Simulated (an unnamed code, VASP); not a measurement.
**Si in VASP and in the unnamed code**

```
Si
1.0
     3.71311    0.00000    0.00000
    -1.85655    3.36907    0.00000
     0.00000    0.00000    6.28869
Si
4
Direct
  0.33333 0.66667 0.06304
  0.66667 0.33333 0.56304
  0.33333 0.66667 0.43696
  0.66667 0.33333 0.93696
```

Change from the starting cell: engineering shear strain xy +0.0000, strain +e along x and -e along y -0.0233.

Alike in both runs: task single point; functional LDA; k mesh 12 × 12 × 6; occupations gaussian, width 0.03 eV; no spin polarisation.

|  | VASP | unnamed code |
| --- | --- | --- |
| version | VASP 6.6.1 | unnamed code |
| potentials or method | VASP PAW LDA potentials, release 64 (Si), cutoff 520 eV | scalar-relativistic, plane waves, PAW |
| valence electrons in the cell | 16 | 16 |

VASP gave:

| Quantity | Value |
| --- | --- |
| pressure (GPa) | 0.3 |
| traceless stress, the component that is largest in VASP (GPa) | 4.21 |
| rms of the force components (eV/Å) | 0.208 |

Task: What did the unnamed code give for the same quantities?

Result: Pressure (GPa): 0.2; traceless stress, the component that is largest in VASP (GPa): 4.20; rms of the force components (eV/Å): 0.208.

LDA's correlation is that of Perdew and Zunger in VASP and of Perdew and Wang (1992) in the unnamed code. Atom by atom the forces differ by 0.001 eV/Å (rms over components).

Cost of the runs:

- unnamed code: 8.4 s of wall time on 2 threads of an Arm Neoverse N1, started by `dft run input.yaml --threads 2 --pin off --max-ram 4096MiB --backend cpu --events-out ev --progress --plain --runs-dir out`.

Each time is that of a single run on a shared host, so it is rough. A run may also have computed things that aren't shown. The unnamed code was a development build. These times show the scale of the cost.
